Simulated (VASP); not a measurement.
A run of VASP 6.6.1 is set up as follows.

File INCAR:

```
SYSTEM = Au
ALGO = Normal
EDIFF = 1E-6
ENCUT = 500
GGA = PE
GGA_COMPAT = .FALSE.
ISIF = 2
ISMEAR = 0
IVDW = 12
LASPH = .TRUE.
LCHARG = .TRUE.
LELF = .TRUE.
LREAL = .FALSE.
LVHAR = .TRUE.
LWAVE = .FALSE.
NBANDS = 12
NELM = 120
PREC = Accurate
SIGMA = 0.1
```

The input KPOINTS:

```
k-points
0
G
  8 8 8
  0 0 0
```

POSCAR

```
Au
1.0
    0.0000000000      2.0585000000      2.0585000000
    2.0585000000      0.0000000000      2.0585000000
    2.0585000000      2.0585000000      0.0000000000
Au
1
Direct
    0.0000000000      0.0000000000      0.0000000000
```

Potentials or basis: VASP PAW PBE potentials, release 64 (Au).

Launch:

```console
$ cat potpaw_PBE.64/Au/POTCAR > POTCAR
$ mpirun -np 1 vasp_std > vasp.out
```

Problem. What does it give for the dispersion energy per atom?

Solution. -0.650 eV.

Problem. Predict the band gap on the k mesh.

Solution. Zero (an odd number of electrons rules out a gap without spin polarisation).

Problem. Predict the pressure.

Solution. -1.1 GPa.

Caveat: spin-orbit coupling is left out, which moves the levels of the heavy elements.

Timing: the PBE+D3(BJ) single point behind this took 8.1 s (wall time) on one MPI rank of Intel Xeon 8481C. The host was shared with other jobs, which can slow a run.
